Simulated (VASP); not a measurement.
La2MgTiO6: electric field gradients with r2SCAN

Crystal: La2MgTiO6.

```
La Mg Ti O
1.0
     5.54670    0.00000    0.00000
     0.00000    5.56160    0.00000
    -5.54109    0.00000    7.84260
La Mg Ti O
4 2 2 12
Cartesian
  -0.0338 0.1883 5.8871
  -2.7311 2.9691 5.8768
  0.0394 5.3733 1.9555
  2.7367 2.5925 1.9658
  -2.7705 0.0000 3.9213
  0.0000 2.7808 0.0000
  0.0028 2.7808 3.9213
  2.7734 0.0000 0.0000
  -1.5459 1.6296 4.2474
  -1.2191 4.4104 7.5165
  1.5515 3.9320 3.5952
  1.2247 1.1512 0.3261
  -1.1409 4.3461 4.2602
  -1.6241 1.5653 7.5037
  1.1465 1.2155 3.5824
  1.6297 3.9963 0.3389
  0.4480 2.6816 5.8304
  -3.2129 5.4624 5.9335
  -0.4424 2.8800 2.0122
  3.2185 0.0992 1.9091
```

```
Program                : VASP 6.6.1
Task                   : electric field gradients
Functional             : r2SCAN
Potentials or basis    : VASP PAW PBE potentials, release 64 (La, Mg, Ti_sv, O)
Cutoff                 : 520 eV
k mesh                 : 5 × 4 × 3
Occupations            : fermi-dirac, width 0.02 eV
Spin                   : no spin polarisation
Dipole correction      : no
Further INCAR settings : LREAL = Auto; ALGO = Normal; EDIFF = 1e-08; NBANDS = 88
```

```yaml
Pressure: 1.8 GPa
Largest_force: 0.088 eV/Å
Band_gap_on_the_k_mesh: 3.70 eV
Largest_electric_field_gradient_by_atom: La -116.3; Mg +1.6; Ti -6.5; O +13.4, +12.9, -9.0 (each value once) V/Å²
```

Forces in eV/Å, atoms in the order of the input:
```
La   0.004 -0.017 -0.002
La  -0.004 -0.017  0.002
La  -0.004  0.017  0.002
La   0.004  0.017 -0.002
Mg   0.000  0.000  0.000
Mg   0.000  0.000  0.000
Ti   0.000  0.000  0.000
Ti   0.000  0.000  0.000
O    0.029 -0.041 -0.060
O   -0.029 -0.041  0.060
O   -0.029  0.041  0.060
O    0.029  0.041 -0.060
O   -0.041 -0.038 -0.063
O    0.041 -0.038  0.063
O    0.041  0.038  0.063
O   -0.041  0.038 -0.063
O   -0.085  0.025  0.006
O    0.085  0.025 -0.006
O    0.085 -0.025 -0.006
O   -0.085 -0.025  0.006
```

Stress tensor (GPa, compression positive):
```
1.48 0.00 0.07
0.00 2.16 0.00
0.07 0.00 1.65
```

Levels at points of the mesh, in eV from the valence-band top:
| k point | band 68 | band 69 | band 70 | band 71 | band 72 | band 73 | band 74 | band 75 | band 76 | band 77 |
| --- | --- | --- | --- | --- | --- | --- | --- | --- | --- | --- |
| (0.00, 0.00, 0.00) | -0.53 | -0.30 | -0.16 | -0.08 | 0.00 | 3.70 | 3.90 | 4.00 | 4.04 | 4.19 |
| (0.00, 0.50, 0.00) | -0.66 | -0.53 | -0.53 | -0.14 | -0.14 | 4.03 | 4.03 | 4.10 | 4.10 | 4.19 |

Electric field gradients, principal values (V/Å²):
```tsv
atom	least	middle	greatest (by size)
1 La	37.678	78.654	-116.332
2 La	37.678	78.654	-116.332
3 La	37.678	78.654	-116.332
4 La	37.678	78.654	-116.332
5 Mg	-0.212	-1.348	1.559
6 Mg	-0.212	-1.348	1.559
7 Ti	1.219	5.247	-6.466
8 Ti	1.219	5.247	-6.466
9 O	-2.625	-10.746	13.371
10 O	-2.625	-10.746	13.371
11 O	-2.625	-10.746	13.371
12 O	-2.625	-10.746	13.371
13 O	-0.525	-12.356	12.881
14 O	-0.525	-12.356	12.881
15 O	-0.525	-12.356	12.881
16 O	-0.525	-12.356	12.881
17 O	1.413	7.633	-9.046
18 O	1.413	7.633	-9.046
19 O	1.413	7.633	-9.046
20 O	1.413	7.633	-9.046
```

Run time: 47 min on 1 thread of Intel(R) Xeon(R) 6975P-C (Granite Rapids), with other jobs on the host, peak memory 0.61 GiB.

Caveat: without QUAD_EFG the Cq values of the log hold for a quadrupole moment of 1 mb, not for the nuclei; the PAW data sets were made with another functional, which shifts forces and pressure a little; spin-orbit coupling is left out, which moves the levels of the heavy elements. A k mesh can miss the band edges.
